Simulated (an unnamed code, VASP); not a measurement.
# CO2 in VASP and in the unnamed code

The input INCAR:

```
SYSTEM = CO2
  PREC = Accurate
  ENCUT = 1340
  EDIFF = 1E-6
  ISMEAR = 0
  SIGMA = 0.05
  LREAL = .FALSE.
  LASPH = .TRUE.
  NELM = 120
  ALGO = Normal
  ISIF = 2
  LWAVE = .FALSE.
  LCHARG = .FALSE.
  GGA = PE
  NBANDS = 44
  GGA_COMPAT = .FALSE.
```

Contents of KPOINTS:

```
regular mesh
0
G
  4 4 4
  0 0 0
```

POSCAR

```
CO2
1.0
    6.1216288543      0.0000000000      0.0000000000
    0.0000000000      6.1216288543      0.0000000000
    0.0000000000      0.0000000000      6.1216288543
C O
4 8
Direct
    0.0000000000      0.0000000000      0.0000000000
    0.5000000000      0.0000000000      0.5000000000
    0.5000000000      0.5000000000      0.0000000000
    0.0000000000      0.5000000000      0.5000000000
    0.1114834447      0.1114834447      0.1114834447
    0.3885165553      0.8885165553      0.6114834447
    0.6114834447      0.3885165553      0.8885165553
    0.8885165553      0.6114834447      0.3885165553
    0.8885165553      0.8885165553      0.8885165553
    0.6114834447      0.1114834447      0.3885165553
    0.3885165553      0.6114834447      0.1114834447
    0.1114834447      0.3885165553      0.6114834447
```

Input for the unnamed code:

```yaml
crystal:
  lattice:
    - [6.1216288543, 0.0, 0.0]
    - [0.0, 6.1216288543, 0.0]
    - [0.0, 0.0, 6.1216288543]
  atoms:
    - { symbol: C, position: [0.0, 0.0, 0.0] }
    - { symbol: C, position: [0.5, 0.0, 0.5] }
    - { symbol: C, position: [0.5, 0.5, 0.0] }
    - { symbol: C, position: [0.0, 0.5, 0.5] }
    - { symbol: O, position: [0.1114834447, 0.1114834447, 0.1114834447] }
    - { symbol: O, position: [0.3885165553, 0.8885165553, 0.6114834447] }
    - { symbol: O, position: [0.6114834447, 0.3885165553, 0.8885165553] }
    - { symbol: O, position: [0.8885165553, 0.6114834447, 0.3885165553] }
    - { symbol: O, position: [0.8885165553, 0.8885165553, 0.8885165553] }
    - { symbol: O, position: [0.6114834447, 0.1114834447, 0.3885165553] }
    - { symbol: O, position: [0.3885165553, 0.6114834447, 0.1114834447] }
    - { symbol: O, position: [0.1114834447, 0.3885165553, 0.6114834447] }
basis:
  ecutwfc: 520.0
kpoints:
  mp_grid: { grid: [4, 4, 4] }
hamiltonian:
  xc: pbe
scf:
  occupations: { method: gaussian, width: 0.05 }
output:
  forces: true
  stress: true
  eigenvalues: true
  write_density: true
  write_potential: true
  elf: true
  volumetric_format: npy
```

Alike in both runs: task single point; functional PBE; k mesh 4 × 4 × 4; occupations gaussian, width 0.05 eV; no spin polarisation.

|  | VASP | unnamed code |
| --- | --- | --- |
| version | VASP 6.6.1 | unnamed code |
| potentials or method | VASP PAW PBE potentials, release 64 (C_h, O_h) | scalar-relativistic, plane waves, PAW |
| plane-wave cutoff (eV) | 1340 | 520 |
| valence electrons in the cell | 64 | 64 |

```tsv
	VASP	unnamed code	unnamed code less VASP
gap on the k mesh at the Fermi level (eV)	6.54	6.54	0.000
least direct gap on the mesh (eV)	6.54	6.54	0.000
pressure (GPa)	-2.9	-2.7	+0.22
rms of the force components (eV/Å)	0.566	0.565	-0.0014
```

Atom by atom the forces differ by 0.001 eV/Å (rms over components). The functional is the same, so the differences come from potentials, cutoffs and numerics.

Run times:

- unnamed code: 3.2 s of wall time on 2 threads of an Intel Xeon 6975P-C (Granite Rapids), started by `dft run input.yaml --threads 2 --pin off --max-ram 4096MiB --backend cpu --events-out ev --progress --plain --runs-dir out`.

Each run was timed once on a shared host, so it is rough. A run may also have computed things that aren't shown. The unnamed code was a development build.
